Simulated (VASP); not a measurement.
# Si5C (P-62m) in VASP: further runs

The runs below take Si5C through single point, relaxation of cell and atoms, with PBE.

Everything below comes from runs of VASP 6.6.1. Logs are shortened: lines on timing, memory, paths and dates and some standing lists are left out, and cuts for length are marked.

### Step 1. The cell of the first run

It takes space group P-62m (No. 189, hexagonal). Conventional cell: a = 4.445 Å, b = 4.445 Å, c = 4.524 Å, α = 90.00°, β = 90.00°, γ = 120.00°. Si (site symmetry m2m) has 10 Si at 2.51 to 2.71 Å and 2 C at 2.69 Å within 3.3 Å. Within 3.4 Å of Si (site symmetry -6) lie 3 C at 2.57 Å and 9 Si at 2.57 to 2.71 Å. C (site symmetry -62m) has 12 Si at 2.57 to 2.69 Å within 3.4 Å.

### Step 2. Single point, PBE

File INCAR:

```
  PREC = Accurate
  ENCUT = 520
  EDIFF = 1E-6
  ISMEAR = 0
  SIGMA = 0.1
  LREAL = F
  LASPH = T
  NELM = 60
  ALGO = Normal
  ISIF = 2
  LWAVE = F
  LCHARG = F
  GGA = PE
  NBANDS = 21
```

File KPOINTS:

```
Automatic mesh
0
Gamma
  12 12 10
```

File POSCAR:

```
Si5C
1.0
    4.4446223919      0.0000000000      0.0000000000
   -2.2223111959      3.8491559016      0.0000000000
    0.0000000000      0.0000000000      4.5237027028
Si C
5 1
Direct
    0.6737867623      0.0000000000      0.0000000000
    0.3262132377      0.3262132377      0.0000000000
    0.0000000000      0.6737867623      0.0000000000
    0.6666666667      0.3333333333      0.5000000000
    0.3333333333      0.6666666667      0.5000000000
    0.0000000000      0.0000000000      0.5000000000
```

Potentials or basis: VASP PAW PBE potentials, release 64 (Si, C).

Run with:

```sh
$ cat potpaw_PBE.64/Si/POTCAR potpaw_PBE.64/C/POTCAR > POTCAR
$ mpirun -np 1 vasp_std > vasp.out
```

OUTCAR:

```text
PREC = Accurate
   ENCUT = 520
   EDIFF = 1E-6
   ISMEAR = 0
   LREAL = F
   LASPH = T
   NELM = 60
   ISIF = 2
   GGA = PE

 ion  position               nearest neighbor table
   1  0.674  0.000  0.000-   3 2.51   2 2.51   2 2.59   3 2.59   2 2.59   3 2.59   4 2.71   4 2.71
                             5 2.71   5 2.71
   2  0.326  0.326  0.000-   3 2.51   1 2.51   3 2.59   1 2.59   1 2.59   3 2.59   5 2.71   5 2.71
                             4 2.71   4 2.71
   3  0.000  0.674  0.000-   1 2.51   2 2.51   2 2.59   1 2.59   1 2.59   2 2.59   5 2.71   5 2.71
                             4 2.71   4 2.71
   4  0.667  0.333  0.500-   6 2.57   5 2.57   5 2.57   6 2.57   6 2.57   5 2.57   1 2.71   1 2.71
                             3 2.71   3 2.71   2 2.71   2 2.71
   5  0.333  0.667  0.500-   6 2.57   4 2.57   4 2.57   6 2.57   6 2.57   4 2.57   3 2.71   3 2.71
                             1 2.71   1 2.71   2 2.71   2 2.71
   6  0.000  0.000  0.500-   4 2.57   5 2.57   5 2.57   4 2.57   4 2.57   5 2.57

  LATTYP: Found a hexagonal cell.
 ALAT       =     4.4446223919
 C/A-ratio  =     1.0177923576

  Lattice vectors:

 A1 = (   4.4446223919,   0.0000000000,   0.0000000000)
 A2 = (  -2.2223111959,   3.8491559016,   0.0000000000)
 A3 = (   0.0000000000,   0.0000000000,   4.5237027028)

Analysis of symmetry for initial positions (statically):
=====================================================================
 Subroutine PRICEL returns:
 Original cell was already a primitive cell.

 Routine SETGRP: Setting up the symmetry group for a
 hexagonal supercell.

 Subroutine GETGRP returns: Found 12 space group operations
 (whereof 12 operations were pure point group operations)
 out of a pool of 24 trial point group operations.

The static configuration has the point symmetry D_3h.

Analysis of symmetry for dynamics (positions and initial velocities):
=====================================================================
 Subroutine PRICEL returns:
 Original cell was already a primitive cell.

 Routine SETGRP: Setting up the symmetry group for a
 hexagonal supercell.

 Subroutine GETGRP returns: Found 12 space group operations
 (whereof 12 operations were pure point group operations)
 out of a pool of 24 trial point group operations.

The dynamic configuration has the point symmetry D_3h.

 Subroutine INISYM returns: Found 12 space group operations
 (whereof 12 operations are pure point group operations),
 and found     1 'primitive' translations

----------------------------------------------------------------------------------------

                                     Primitive cell

  volume of cell :      77.3917

  direct lattice vectors                    reciprocal lattice vectors
     4.444622392  0.000000000  0.000000000     0.224990992  0.129898610  0.000000000
    -2.222311196  3.849155902  0.000000000     0.000000000  0.259797219  0.000000000
     0.000000000  0.000000000  4.523702703     0.000000000  0.000000000  0.221057851

  length of vectors
     4.444622392  4.444622392  4.523702703     0.259797219  0.259797219  0.221057851

  position of ions in fractional coordinates (direct lattice)
     0.673786762  0.000000000  0.000000000
     0.326213238  0.326213238  0.000000000
     1.000000000  0.673786762  0.000000000
     0.666666667  0.333333333  0.500000000
     0.333333333  0.666666667  0.500000000
     0.000000000  0.000000000  0.500000000

  ion indices of the primitive-cell ions
   primitive index   ion index
                 1           1
                 2           2
                 3           3
                 4           4
                 5           5
                 6           6

----------------------------------------------------------------------------------------

 KPOINTS: Automatic mesh

Automatic generation of k-mesh.
 Grid dimensions read from file:
 generate k-points for:   12   12   10

 Generating k-lattice:

  Cartesian coordinates                     Fractional coordinates (reciprocal lattice)
     0.018749249  0.010824884  0.000000000     0.083333333  0.000000000  0.000000000
     0.000000000  0.021649768  0.000000000     0.000000000  0.083333333  0.000000000
     0.000000000  0.000000000  0.022105785     0.000000000  0.000000000  0.100000000

  Length of vectors
     0.021649768  0.021649768  0.022105785

  Shift w.r.t. Gamma in fractional coordinates (k-lattice)
     0.000000000  0.000000000  0.000000000

 Subroutine IBZKPT returns following result:
 ===========================================

 Found    114 irreducible k-points:

 Following reciprocal coordinates:
            Coordinates               Weight
  0.000000  0.000000  0.000000      1.000000
  0.083333 -0.000000  0.000000      6.000000
  0.166667  0.000000  0.000000      6.000000
  0.250000 -0.000000  0.000000      6.000000
  0.333333 -0.000000  0.000000      6.000000
  0.416667  0.000000  0.000000      6.000000
[... 16 lines left out ...]
  0.250000 -0.000000  0.100000     12.000000
  0.333333 -0.000000  0.100000     12.000000
 [... further k-points ...]
   k-points           NKPTS =    114   k-points in BZ     NKDIM =    114   number of bands    NBANDS=     21
   number of dos      NEDOS =    301   number of ions     NIONS =      6
   total plane-waves  NPLWV =  46656
   dimension x,y,z NGX =    36 NGY =   36 NGZ =   36
   dimension x,y,z NGXF=    72 NGYF=   72 NGZF=   72
   ions per type =               5   1
   NGX,Y,Z   is equivalent  to a cutoff of  13.47, 13.47, 13.23 a.u.
   NGXF,Y,Z  is equivalent  to a cutoff of  26.93, 26.93, 26.46 a.u.
 SYSTEM =  unknown system
   PREC   = accura    normal or accurate (medium, high low for compatibility)
   ISTART =      0    job   : 0-new  1-cont  2-samecut
   ICHARG =      2    charge: 1-file 2-atom 10-const
   ISPIN  =      1    spin polarized calculation?
   LNONCOLLINEAR =      F non collinear calculations
   LSORBIT =      F    spin-orbit coupling
   LASPH  =      T    aspherical Exc in radial PAW
   ENCUT  =  520.0 eV  38.22 Ry    6.18 a.u.   8.26  8.26  8.41*2*pi/ulx,y,z
   NELM   =     60;   NELMIN=  2; NELMDL= -5     # of ELM steps
   EDIFF  = 0.1E-05   stopping-criterion for ELM
   LREAL  =      F    real-space projection
[... 7 lines left out ...]
   TEBEG  =    0.0;   TEEND  =   0.0 temperature during run
   PSTRESS=    0.0 pullay stress
   NELECT =      24.0000    total number of electrons
   NUPDOWN=      -1.0000    fix difference up-down
   EMIN   =  10.00;   EMAX   =-10.00  energy-range for DOS
   EFERMI =   0.00;   METHOD = LEGACY
   ISMEAR =     0;   SIGMA  =   0.10  broadening in eV -4-tet -1-fermi 0-gaus
   EFERMI_NEDOS =   21; number of points for ismear=-14 and -15
   IALGO  =     38    algorithm
   IMIX   =      4    mixing-type and parameters
     AMIX     =   0.40;   BMIX     =  1.00
     AMIX_MAG =   1.60;   BMIX_MAG =  1.00
  volume/ion in A,a.u.               =      12.90        87.04
  Fermi-wavevector in a.u.,A,eV,Ry     =   1.108104  2.094013 16.706512  1.227894
  Thomas-Fermi vector in A             =   2.244627
   LORBIT       =      0    0 simple, 1 ext, 2 COOP (PROOUT), +10 PAW based schemes
   GGA     = PE    functional components
   LHFCALC =     F    Hartree Fock is set to
   AEXX    =    0.0000 exact exchange contribution
   IVDW    =     0    specifies the selected vdW correction
   LEPSILON=     F    determine dielectric tensor
   LRPA    =     F    only Hartree local field effects (RPA)
 non-spin polarized calculation
 Gauss-broadening in eV      SIGMA  =   0.10
  energy-cutoff  :      520.00
  volume of cell :       77.39
 maximum number of plane-waves:      2102
 NGX is ok and might be reduce to    36

 number of electron      24.0000001 magnetization

 Free energy of the ion-electron system (eV)
  ---------------------------------------------------
  ext. energy  EPLUGINS =         0.00000000
  ---------------------------------------------------
  free energy    TOTEN  =       -29.75092542 eV

  energy without entropy =      -29.74048972  energy(sigma->0) =      -29.74570757

 E-fermi :  10.1287     XC(G=0): -11.4333

 val. band max:       10.1275512460   @ k =   0.0833   0.0833   0.0000
 cond. band min:      10.1387453337   @ k =   0.0000   0.0000   0.1000
 fundamental gap:      0.0111940876
 Fermi energy:        10.1287396354

 k-point     1 :       0.0000    0.0000    0.0000
  band No.  band energies     occupation
      1      -4.9433      2.00000
      2       0.7962      2.00000
      3       2.7305      2.00000
      4       3.2834      2.00000
      5       4.3529      2.00000
      6       4.6669      2.00000
[... 13 lines left out ...]
     20      14.4751      0.00000
     21      14.4751      0.00000

 k-point     2 :       0.0833   -0.0000    0.0000
  band No.  band energies     occupation
      1      -4.8770      2.00000
      2       0.8206      2.00000
      3       2.7942      2.00000
      4       2.8063      2.00000
      5       3.4911      2.00000
      6       4.1478      2.00000
[... 13 lines left out ...]
     20      14.7968      0.00000
     21      14.8948      0.00000

 k-point     3 :       0.1667    0.0000    0.0000
  band No.  band energies     occupation
      1      -4.6781      2.00000
      2       0.7948      2.00000
      3       1.8536      2.00000
      4       2.8953      2.00000
      5       2.9853      2.00000
      6       3.5851      2.00000
[... 13 lines left out ...]
     20      15.5283      0.00000
     21      15.9866      0.00000

 k-point     4 :       0.2500   -0.0000    0.0000
  band No.  band energies     occupation
      1      -4.3475      2.00000
      2       0.1879      2.00000
      3       1.4757      2.00000
      4       2.5740      2.00000
      5       3.1410      2.00000
      6       3.3032      2.00000
[... 13 lines left out ...]
     20      16.0010      0.00000
     21      16.4632      0.00000

 k-point     5 :       0.3333   -0.0000    0.0000
  band No.  band energies     occupation
      1      -3.8872      2.00000
      2      -0.7906      2.00000
      3       1.4933      2.00000
      4       2.5506      2.00000
      5       2.8283      2.00000
      6       3.7472      2.00000
[... 13 lines left out ...]
     20      15.4169      0.00000
     21      16.7697      0.00000

 k-point     6 :       0.4167    0.0000    0.0000
  band No.  band energies     occupation
      1      -3.3019      2.00000
      2      -1.7252      2.00000
      3       1.4697      2.00000
      4       2.6080      2.00000
      5       2.8833      2.00000
      6       4.3157      2.00000
[... 13 lines left out ...]
     20      15.3915      0.00000
     21      16.8199      0.00000

 k-point     7 :       0.5000   -0.0000    0.0000
  band No.  band energies     occupation
      1      -2.7096      2.00000
      2      -2.4370      2.00000
      3       1.4482      2.00000
      4       2.5512      2.00000
      5       3.1899      2.00000
      6       3.9156      2.00000
[... 13 lines left out ...]
     20      16.2067      0.00000
     21      16.3311      0.00000
[... 291 lines left out ...]
      1      -4.8746      2.00000
      2       0.2496      2.00000
      3       2.8660      2.00000
      4       3.8613      2.00000
      5       4.4172      2.00000
      6       4.7322      2.00000
[... 13 lines left out ...]
     20      14.8554      0.00000
     21      14.8554      0.00000

 k-point    21 :       0.0833   -0.0000    0.1000
  band No.  band energies     occupation
      1      -4.8083      2.00000
      2       0.2971      2.00000
      3       2.5733      2.00000
      4       3.4629      2.00000
      5       3.7977      2.00000
      6       4.2150      2.00000
[... 13 lines left out ...]
     20      15.1785      0.00000
     21      15.3105      0.00000

 k-point    22 :       0.1667    0.0000    0.1000
  band No.  band energies     occupation
      1      -4.6095      2.00000
      2       0.4066      2.00000
      3       1.6808      2.00000
      4       2.8116      2.00000
      5       3.6431      2.00000
      6       3.8542      2.00000
[... 13 lines left out ...]
     20      15.8587      0.00000
     21      16.2987      0.00000

 k-point    23 :       0.2500   -0.0000    0.1000
  band No.  band energies     occupation
      1      -4.2792      2.00000
      2       0.1817      2.00000
      3       1.0430      2.00000
      4       2.4221      2.00000
      5       3.2029      2.00000
      6       4.1000      2.00000
[... 13 lines left out ...]
     20      15.7677      0.00000
     21      16.2803      0.00000

 k-point    24 :       0.3333   -0.0000    0.1000
  band No.  band energies     occupation
      1      -3.8192      2.00000
      2      -0.7314      2.00000
      3       1.1996      2.00000
      4       2.2326      2.00000
      5       2.8841      2.00000
      6       4.3238      2.00000
[... 13 lines left out ...]
     20      15.4161      0.00000
     21      16.4866      0.00000

 [... further k-points ...]

------------------------ aborting loop because EDIFF is reached ----------------------------------------

  FORCE on cell =-STRESS in cart. coord.  units (eV):
  Direction    XX          YY          ZZ          XY          YZ          ZX
  --------------------------------------------------------------------------------------
  -------------------------------------------------------------------------------------
  Total       -0.0275020     -0.0275020     -0.0106883     -0.0000000     -0.0000000      0.0000000
  in kB       -0.5693517     -0.5693517     -0.2212714     -0.0000000     -0.0000000      0.0000000
  external PRESSURE =      -0.4533249 kB  Pullay stress =       0.0000000 kB

 VOLUME and BASIS-vectors are now :
 -----------------------------------------------------------------------------
  energy-cutoff  :      520.00
  volume of cell :       77.39
      direct lattice vectors                 reciprocal lattice vectors
     4.444622392  0.000000000  0.000000000     0.224990992  0.129898610  0.000000000
    -2.222311196  3.849155902  0.000000000     0.000000000  0.259797219  0.000000000
     0.000000000  0.000000000  4.523702703     0.000000000  0.000000000  0.221057851

 POSITION                                       TOTAL-FORCE (eV/Angst)
 -----------------------------------------------------------------------------------
      2.99473      0.00000      0.00000        -0.000714      0.000000      0.000000
      0.72495      1.25565      0.00000         0.000357      0.000619     -0.000000
     -1.49736      2.59351      0.00000         0.000357     -0.000619      0.000000
      2.22231      1.28305      2.26185        -0.000000      0.000000      0.000000
     -0.00000      2.56610      2.26185        -0.000000      0.000000      0.000000
      0.00000      0.00000      2.26185        -0.000000      0.000000      0.000000
 -----------------------------------------------------------------------------------
    total drift:                               -0.000000     -0.000000      0.000000

  FREE ENERGIE OF THE ION-ELECTRON SYSTEM (eV)
  ---------------------------------------------------
  free  energy   TOTEN  =       -29.7509254242 eV

  energy  without entropy=      -29.7404897169  energy(sigma->0) =      -29.74570757
```

Wall time 62 s (1 thread of Intel Xeon 6975P-C (Granite Rapids), shared host); peak memory 0.29 GiB.

What came out:

- Free energy: -29.7509 eV
- Pressure: 0.0 GPa
- Band gap on the k mesh: zero (bands 12 and 13 overlap by 5.03 eV)

### Step 3. Single point, PBE, collinear spin

This run uses another cell than the first one, of 12.83 Å³/atom.

File INCAR:

```
SYSTEM = Si5C
ALGO = Normal
EDIFF = 1E-6
ENCUT = 520
GGA = PE
ISIF = 2
ISMEAR = 0
ISPIN = 2
LASPH = .TRUE.
LCHARG = .FALSE.
LORBIT = 11
LREAL = .FALSE.
LWAVE = .FALSE.
MAGMOM = 0 0 0 0 0 1
NBANDS = 25
NELM = 150
PREC = Accurate
SIGMA = 0.1
```

File KPOINTS:

```
k-points
0
G
  6 6 4
  0 0 0
```

File POSCAR:

```
Si5C
1.0
    4.5279140894      0.0000000000      0.0000000000
   -2.2639570447      3.9212886276      0.0000000000
    0.0000000000      0.0000000000      4.3342855996
Si C
5 1
Direct
    0.6768437647      0.0000000000      0.0000000000
    0.3231562353      0.3231562353      0.0000000000
    0.0000000000      0.6768437647      0.0000000000
    0.6666666667      0.3333333333      0.5000000000
    0.3333333333      0.6666666667      0.5000000000
    0.0000000000      0.0000000000      0.5000000000
```

Potentials or basis: VASP PAW PBE potentials, release 64 (Si, C).

Run with:

```sh
$ cat potpaw_PBE.64/Si/POTCAR potpaw_PBE.64/C/POTCAR > POTCAR
$ mpirun -np 1 vasp_std > vasp.out
```

Wall time 30 s (1 thread of Intel Xeon 6975P-C (Granite Rapids), shared host); peak memory 0.24 GiB.

Results (log left out):

```
Free energy                                           : -29.8370 eV
Pressure                                              : -0.1 GPa
Band gap on the k mesh                                : zero (filled and empty bands overlap)
Net moment                                            : 0.00 μB per cell
Valence electrons inside the program's atomic spheres : Si 1.56, 1.54 (each value once); C 2.10
```

Levels at points of the mesh, in eV from the Fermi level:
Spin up:
| k point | band 8 | band 9 | band 10 | band 11 | band 12 | band 13 | band 14 | band 15 | band 16 | band 17 |
| --- | --- | --- | --- | --- | --- | --- | --- | --- | --- | --- |
| (0.00, 0.00, 0.00) | -5.36 | -5.36 | -1.21 | -0.70 | -0.05 | -0.05 | 0.65 | 1.16 | 1.16 | 1.45 |
| (0.50, 0.00, 0.00) | -5.03 | -2.10 | -1.68 | -1.48 | -0.11 | 0.16 | 0.39 | 0.53 | 1.42 | 3.08 |
| (0.00, 0.00, 0.50) | -3.89 | -3.89 | -3.82 | -3.60 | -3.60 | -3.43 | -3.43 | 0.50 | 1.73 | 4.98 |
| (0.50, 0.00, 0.50) | -6.01 | 0.43 | 0.60 | 0.87 | 1.40 | 2.02 | 2.03 | 2.65 | 3.19 | 3.26 |
Spin down:
| k point | band 8 | band 9 | band 10 | band 11 | band 12 | band 13 | band 14 | band 15 | band 16 | band 17 |
| --- | --- | --- | --- | --- | --- | --- | --- | --- | --- | --- |
| (0.00, 0.00, 0.00) | -5.36 | -5.36 | -1.21 | -0.70 | -0.05 | -0.05 | 0.65 | 1.16 | 1.16 | 1.45 |
| (0.50, 0.00, 0.00) | -5.03 | -2.10 | -1.68 | -1.48 | -0.11 | 0.16 | 0.39 | 0.53 | 1.42 | 3.08 |
| (0.00, 0.00, 0.50) | -3.89 | -3.89 | -3.82 | -3.60 | -3.60 | -3.43 | -3.43 | 0.50 | 1.73 | 4.98 |
| (0.50, 0.00, 0.50) | -6.01 | 0.43 | 0.60 | 0.87 | 1.40 | 2.02 | 2.03 | 2.65 | 3.19 | 3.26 |

Caveat: the k points lie up to 0.36 Å⁻¹ apart, too coarse for converged energies and pressures of a metal.

(Continued in part 2 of 2.)

The gap in the log of VASP goes by the Fermi energy; the results here count the filled bands.